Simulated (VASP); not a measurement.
# Mo (I4_1/amd) in VASP: single point with PBEsol

Aim: the single point of Mo with PBEsol.

All numbers are computed with VASP 6.6.1; they aren't measurements. Logs are shortened: lines on timing, memory, paths and dates and some standing lists are left out, and cuts for length are marked.

**1. The cell of the first run**

It takes space group I4_1/amd (No. 141, tetragonal). Conventional cell: a = 5.009 Å, b = 5.009 Å, c = 2.604 Å, α = 90.00°, β = 90.00°, γ = 90.00°. Mo (site symmetry -4m2) has 10 Mo at 2.59 to 3.18 Å within 3.4 Å.

**2. Single point, PBEsol**

Input file INCAR:

```
SYSTEM = Mo
PREC = Accurate ; ENCUT = 520
EDIFF = 1E-7 ; ISMEAR = 0
SIGMA = 0.1 ; LREAL = .False.
LASPH = .True. ; NELM = 60
ALGO = Fast ; ISIF = 2
LWAVE = .False. ; LCHARG = .False.
GGA = PS ; NBANDS = 21
```

Input file KPOINTS:

```
regular mesh
0
Gamma
  18 18 18
  0 0 0
```

Input file POSCAR:

```
Mo
1.0
   -2.5042927638      2.5042927638      1.3017997183
    2.5042927638     -2.5042927638      1.3017997183
    2.5042927638      2.5042927638     -1.3017997183
Mo
2
Direct
    0.0000000000      0.0000000000      0.0000000000
    0.7500000000      0.2500000000      0.5000000000
```

Potentials or basis: VASP PAW PBE potentials, release 64 (Mo_sv).

Launch:

```console
$ cat potpaw_PBE.64/Mo_sv/POTCAR > POTCAR
$ mpirun -np 1 vasp_std > vasp.out
```

OUTCAR:

```text
SYSTEM = Mo
   PREC = Accurate
   ENCUT = 520
   EDIFF = 1E-7
   ISMEAR = 0
   LREAL = .False.
   LASPH = .True.
   NELM = 60
   ISIF = 2
   GGA = PS

 ion  position               nearest neighbor table
   1  0.000  0.000  0.000-   2 2.59   2 2.59   2 2.59   2 2.59   2 3.18   2 3.18   2 3.18   2 3.18

   2  0.750  0.250  0.500-   1 2.59   1 2.59   1 2.59   1 2.59   1 3.18   1 3.18   1 3.18   1 3.18

  LATTYP: Found a body centered tetragonal cell.
 ALAT       =     5.0085855276
 C/A-ratio  =     0.5198272890

  Lattice vectors:

 A1 = (  -2.5042927638,   2.5042927638,   1.3017997183)
 A2 = (   2.5042927638,  -2.5042927638,   1.3017997183)
 A3 = (   2.5042927638,   2.5042927638,  -1.3017997183)

Analysis of symmetry for initial positions (statically):
=====================================================================
 Subroutine PRICEL returns:
 Original cell was already a primitive cell.

 Routine SETGRP: Setting up the symmetry group for a
 body centered tetragonal supercell.

 Subroutine GETGRP returns: Found 16 space group operations
 (whereof  8 operations were pure point group operations)
 out of a pool of 16 trial point group operations.

The static configuration has the point symmetry D_2d.
 The point group associated with its full space group is D_4h.

Analysis of symmetry for dynamics (positions and initial velocities):
=====================================================================
 Subroutine PRICEL returns:
 Original cell was already a primitive cell.

 Routine SETGRP: Setting up the symmetry group for a
 body centered tetragonal supercell.

 Subroutine GETGRP returns: Found 16 space group operations
 (whereof  8 operations were pure point group operations)
 out of a pool of 16 trial point group operations.

The dynamic configuration has the point symmetry D_2d.
 The point group associated with its full space group is D_4h.

 Subroutine INISYM returns: Found 16 space group operations
 (whereof  8 operations are pure point group operations),
 and found     1 'primitive' translations

----------------------------------------------------------------------------------------

                                     Primitive cell

  volume of cell :      32.6569

  direct lattice vectors                    reciprocal lattice vectors
    -2.504292764  2.504292764  1.301799718     0.000000000  0.199657168  0.384083660
     2.504292764 -2.504292764  1.301799718     0.199657168  0.000000000  0.384083660
     2.504292764  2.504292764 -1.301799718     0.199657168  0.199657168  0.000000000

[... 82 lines left out ...]
   NELM   =     60;   NELMIN=  2; NELMDL= -5     # of ELM steps
   EDIFF  = 0.1E-06   stopping-criterion for ELM
   LREAL  =      F    real-space projection
   EDIFFG = 0.1E-05   stopping-criterion for IOM
   NSW    =      0    number of steps for IOM
   IBRION =     -1    ionic relax: 0-MD 1-quasi-New 2-CG
   NFREE  =      0    steps in history (QN), initial steepest desc. (CG)
   ISIF   =      2    stress and relaxation
   ISYM   =      2    0-nonsym 1-usesym 2-fastsym
   POTIM  = 0.5000    time-step for ionic-motion
   TEBEG  =    0.0;   TEEND  =   0.0 temperature during run
   PSTRESS=    0.0 pullay stress
   NELECT =      28.0000    total number of electrons
   NUPDOWN=      -1.0000    fix difference up-down
   EMIN   =  10.00;   EMAX   =-10.00  energy-range for DOS
   EFERMI =   0.00;   METHOD = LEGACY
   ISMEAR =     0;   SIGMA  =   0.10  broadening in eV -4-tet -1-fermi 0-gaus
   EFERMI_NEDOS =   21; number of points for ismear=-14 and -15
   IALGO  =     68    algorithm
   IMIX   =      4    mixing-type and parameters
     AMIX     =   0.40;   BMIX     =  1.00
     AMIX_MAG =   1.60;   BMIX_MAG =  1.00
  volume/ion in A,a.u.               =      16.33       110.19
  Fermi-wavevector in a.u.,A,eV,Ry     =   1.555259  2.939013 32.910187  2.418831
  Thomas-Fermi vector in A             =   2.659226
   LORBIT       =      0    0 simple, 1 ext, 2 COOP (PROOUT), +10 PAW based schemes
   GGA     = PS    functional components
   LHFCALC =     F    Hartree Fock is set to
   AEXX    =    0.0000 exact exchange contribution
   IVDW    =     0    specifies the selected vdW correction
   LEPSILON=     F    determine dielectric tensor
   LRPA    =     F    only Hartree local field effects (RPA)
 non-spin polarized calculation
 RMM-DIIS sequential band-by-band and
 Gauss-broadening in eV      SIGMA  =   0.10
  energy-cutoff  :      520.00
  volume of cell :       32.66
 maximum number of plane-waves:       906
   NGX = 13   NGY = 13   NGZ = 13

 number of electron      28.0000006 magnetization

 Free energy of the ion-electron system (eV)
  ---------------------------------------------------
  ext. energy  EPLUGINS =         0.00000000
  ---------------------------------------------------
  free energy    TOTEN  =       -21.83030666 eV

  energy without entropy =      -21.82165936  energy(sigma->0) =      -21.82598301

 E-fermi :  11.7034     XC(G=0): -13.1825

 val. band max:       11.7016495984   @ k =  -0.0556  -0.3333   0.0556
 cond. band min:      11.7094409889   @ k =  -0.4444   0.2222   0.1111
 fundamental gap:      0.0077913905
 Fermi energy:        11.7033580087

 k-point     1 :       0.0000    0.0000    0.0000
  band No.  band energies     occupation
      1     -49.3005      2.00000
      2     -48.8573      2.00000
      3     -23.8646      2.00000
      4     -23.8646      2.00000
      5     -22.5544      2.00000
      6     -22.5544      2.00000
[... 565 lines left out ...]
     20      19.8633      0.00000
     21      21.2525      0.00000

 [... further k-points ...]

------------------------ aborting loop because EDIFF is reached ----------------------------------------

  FORCE on cell =-STRESS in cart. coord.  units (eV):
  Direction    XX          YY          ZZ          XY          YZ          ZX
  --------------------------------------------------------------------------------------
  -------------------------------------------------------------------------------------
  Total        0.1078211      0.1078211      0.1155985      0.0000000      0.0000000      0.0000000
  in kB        5.2898087      5.2898087      5.6713781      0.0000000      0.0000000      0.0000000
  external PRESSURE =       5.4169985 kB  Pullay stress =       0.0000000 kB

 VOLUME and BASIS-vectors are now :
 -----------------------------------------------------------------------------
  energy-cutoff  :      520.00
  volume of cell :       32.66
      direct lattice vectors                 reciprocal lattice vectors
    -2.504292764  2.504292764  1.301799718     0.000000000  0.199657168  0.384083660
     2.504292764 -2.504292764  1.301799718     0.199657168  0.000000000  0.384083660
     2.504292764  2.504292764 -1.301799718     0.199657168  0.199657168  0.000000000

 POSITION                                       TOTAL-FORCE (eV/Angst)
 -----------------------------------------------------------------------------------
      0.00000      0.00000      0.00000        -0.000000      0.000000     -0.000000
      0.00000      2.50429      0.65090         0.000000     -0.000000      0.000000
 -----------------------------------------------------------------------------------
    total drift:                               -0.000000      0.000000      0.000000

  FREE ENERGIE OF THE ION-ELECTRON SYSTEM (eV)
  ---------------------------------------------------
  free  energy   TOTEN  =       -21.8303066593 eV

  energy  without entropy=      -21.8216593636  energy(sigma->0) =      -21.82598301
```

Wall time 6.2 min (1 thread of Oxide Virtual Turin-like, shared host); peak memory 0.33 GiB.

Results:

```yaml
Free_energy: -21.8303 eV
Pressure: 0.5 GPa
Band_gap_on_the_k_mesh: zero (bands 14 and 15 overlap by 2.83 eV)
```

Levels at points of the mesh, in eV from the Fermi level:
| k point | band 12 | band 13 | band 14 | band 15 | band 16 | band 17 |
| --- | --- | --- | --- | --- | --- | --- |
| (0.00, 0.00, 0.00) | -3.41 | -2.83 | 1.87 | 1.87 | 1.91 | 1.91 |
| (0.50, 0.00, 0.00) | -2.23 | -0.64 | -0.46 | 0.83 | 1.64 | 3.02 |
| (0.50, 0.50, 0.00) | -2.94 | -1.24 | -1.24 | 0.81 | 0.81 | 2.79 |
| (0.50, 0.50, 0.50) | -2.60 | 0.16 | 0.16 | 0.71 | 0.71 | 2.36 |

Caveat: the PAW data sets were made with another functional, which shifts forces and pressure a little.
